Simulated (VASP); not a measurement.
Runs of VASP 6.6.1 on Ir. The structure is that of space group Fm-3m (No. 225), or close to it. The cells are those of the table. 

```csv
cell,gap on the mesh (eV),pressure (GPa)
"a = 2.701, b = 2.701, c = 2.715 Å, angles 59.8, 59.8, 60.3°, 1 atom",none,2.2
"a = 2.688, b = 2.688, c = 2.715 Å, angles 59.7, 59.7, 60.7°, 1 atom",none,6.4
"a = 2.701, b = 2.701, c = 2.688 Å, angles 60.2, 60.2, 59.7°, 1 atom",none,(a)
"a = 2.742, b = 2.742, c = 2.715 Å, angles 60.3, 60.3, 59.3°, 1 atom",none,-8.9
"a = 2.728, b = 2.728, c = 2.715 Å, angles 60.2, 60.2, 59.7°, 1 atom",none,(b)
```

Alike in all rows: task electric field gradients; level PBEsol; potentials or basis VASP PAW PBE potentials, release 64 (Ir); no spin polarisation; k mesh 15 × 15 × 15; cutoff (eV) 400; smearing fermi-dirac 0.05 eV.

Problem. Fill in the values left out.

Solution. (a) 6.3; (b) -5.5.

Caveats: the PAW data sets were made with another functional, which shifts forces and pressure a little; spin-orbit coupling is left out, which moves the levels of the heavy elements; the stress differs along the axes, from 4 to 12 GPa (at least some runs); the cell stands under pressure (at least some runs); the stress differs along the axes, from -14 to -6 GPa (at least some runs); the cell stands under tension (at least some runs).

A k mesh can miss the band edges, and the runs leave out spin-orbit coupling on Ir.

A gap of «none» marks levels without a gap at the run's occupations.

Cost: 5 timed runs behind this took 25 to 56 s of wall time each (median 34 s), on one MPI rank of Intel Xeon (Emerald Rapids) or Intel Xeon 8481C. Launch command: `mpirun -np 1 vasp_std > vasp.out`. The hosts were shared, so the times are rough.
